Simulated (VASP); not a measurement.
**W3Se: relaxation of cell and atoms with PBE**

W3Se:

```
W Se
1.0
     4.16953    0.00000    0.00000
     0.00000    4.16953    0.00000
     0.00000    0.00000    4.16953
W Se
3 1
Direct
  0.00000 0.50000 0.50000
  0.50000 0.00000 0.50000
  0.50000 0.50000 0.00000
  0.00000 0.00000 0.00000
```

```
Program                : VASP 6.6.1
Task                   : relaxation of cell and atoms
Functional             : PBE
Potentials or basis    : VASP PAW PBE potentials, release 64 (W_sv, Se)
Cutoff                 : 500 eV
k mesh                 : 4 × 4 × 4
Occupations            : gaussian, width 0.1 eV
Spin                   : no spin polarisation
Dipole correction      : no
Further INCAR settings : ALGO = Normal; EDIFF = 1e-07; IBRION = 2; EDIFFG = -0.04; NSW = 90; ISIF = 3
```

```
Relaxed volume                        : 16.59 Å³/atom
Relaxed cell                          : a = 4.048 Å, b = 4.048 Å, c = 4.048 Å, α = 90.00°, β = 90.00°, γ = 90.00°
Space group after relaxing (to 0.1 Å) : Pm-3m (No. 221)
Energy gained by relaxing             : 73.1 meV/atom
Ionic steps                           : 4
Pressure after relaxing               : -0.1 GPa
Band gap on the k mesh                : zero (bands 24 and 25 overlap by 0.55 eV)
```

Step by step:
| step | energy change (eV) | largest force (eV/Å) | pressure (GPa) | volume (Å³) |
| --- | --- | --- | --- | --- |
| 1 | 0.0000 | 0.0000 | -14.35 | 72.49 |
| 2 | 0.7682 | 0.0000 | 41.52 | 56.76 |
| 3 | -0.2920 | 0.0000 | -0.57 | 66.51 |
| 4 | -0.2924 | 0.0000 | -0.12 | 66.35 |

Final structure:
```
W Se
1.0
     4.04835    0.00000    0.00000
     0.00000    4.04835    0.00000
     0.00000    0.00000    4.04835
W Se
3 1
Direct
  0.00000 0.50000 0.50000
  0.50000 0.00000 0.50000
  0.50000 0.50000 0.00000
  0.00000 0.00000 0.00000
```

Levels at points of the mesh, in eV from the Fermi level:
| k point | band 22 | band 23 | band 24 | band 25 | band 26 | band 27 |
| --- | --- | --- | --- | --- | --- | --- |
| (0.00, 0.00, 0.00) | -4.31 | -1.82 | 0.15 | 0.15 | 0.15 | 2.65 |
| (0.50, 0.00, 0.00) | -1.52 | -1.45 | -1.27 | -0.09 | -0.07 | -0.07 |
| (0.50, 0.50, 0.00) | -1.46 | -0.90 | -0.09 | -0.09 | 0.05 | 0.11 |
| (0.50, 0.50, 0.50) | -1.55 | -0.79 | -0.08 | -0.08 | -0.08 | 0.00 |

It took 62 s on 1 thread of Intel Xeon 8481C (shared host), peak memory 0.18 GiB.

Caveat: the k points lie up to 0.39 Å⁻¹ apart in the final cell, too coarse for converged energies and pressures of a metal; spin-orbit coupling is left out, which moves the levels of the heavy elements.
